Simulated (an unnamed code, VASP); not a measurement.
Two plane-wave programs on Re

The input POSCAR:

```
Re
1.0
    0.0000000000      2.0095625000      1.9750000000
    1.9750000000      0.0000000000      1.9750000000
    1.9750000000      2.0095625000      0.0000000000
Re
1
Direct
    0.0000000000      0.0000000000      0.0000000000
```

INCAR.step1

```
SYSTEM = Re
ALGO = Normal
EDIFF = 1E-4
ENCUT = 520
GGA = PE
ISMEAR = 0
LASPH = .TRUE.
LCHARG = .FALSE.
LREAL = .FALSE.
LWAVE = .TRUE.
NBANDS = 10
NELM = 100
PREC = Accurate
SIGMA = 0.15
```

Contents of INCAR.step2:

```
SYSTEM = Re
ALGO = Normal
EDIFF = 1E-7
ENCUT = 520
ISIF = 2
ISMEAR = 0
ISTART = 1
LASPH = .TRUE.
LCHARG = .FALSE.
LMIXTAU = .TRUE.
LREAL = .FALSE.
LWAVE = .FALSE.
METAGGA = R2SCAN
NBANDS = 10
NELM = 100
PREC = Accurate
SIGMA = 0.15
```

The input KPOINTS:

```
k-points
0
G
  20 20 20
  0 0 0
```

Input for the unnamed code:

```yaml
crystal:
  lattice:
    - [0.0, 2.0095625, 1.975]
    - [1.975, 0.0, 1.975]
    - [1.975, 2.0095625, 0.0]
  atoms:
    - { symbol: Re, position: [0.0, 0.0, 0.0] }
basis:
  ecutwfc: 500
kpoints:
  mp_grid: { grid: [20, 20, 20] }
hamiltonian:
  xc: r2scan
scf:
  occupations: { method: gaussian, width: 0.15 }
output:
  forces: true
  stress: true
  eigenvalues: true
```

Change from the starting cell: strain +0.0175 x Voigt [0, 1, 0, 0, 0, 0], atoms carried along.

Alike in both runs: task single point; functional r2SCAN; k mesh 20 × 20 × 20; occupations gaussian, width 0.15 eV; no spin polarisation.

```csv
,VASP,unnamed code
version,VASP 6.6.1,unnamed code
potentials or method,"VASP PAW PBE potentials, release 64 (Re)","scalar-relativistic, plane waves, PAW"
plane-wave cutoff (eV),520,500
valence electrons in the cell,7,15
```

|  | VASP | unnamed code | unnamed code less VASP |
| --- | --- | --- | --- |
| gap on the k mesh at the Fermi level (eV) | none | none | - |
| pressure (GPa) | -21.0 | -20.6 | +0.38 |
| traceless stress, the component that is largest in VASP (GPa) | -2.99 | -3.01 | -0.023 |

VASP's potentials were made for PBE, not for r2SCAN. A gap of «none» marks a metal or a gap that the smearing closes. VASP's potentials hold 7 valence electrons a cell and the unnamed code's 15, so a difference there can come from the potentials and not from the codes.

Neither program's run includes spin-orbit coupling.

How long it took:

|  | unnamed code | VASP |
| --- | --- | --- |
| wall time | 6.8 s | not given |
| run on | 1 thread | 1 core |
| processor | virtual AMD Turin (Zen 5) | Intel Xeon 6975P-C (Granite Rapids) |
| launch command | `dft run input.yaml --threads 1 --pin off --max-ram 2560MiB --backend cpu --events-out ev --progress --plain --runs-dir out` | `mpirun -np 1 vasp_std > vasp.out` |

Each time is that of a single run on a host shared with other jobs, which can slow it. A time includes anything else that the run computed. The unnamed code was a development build.
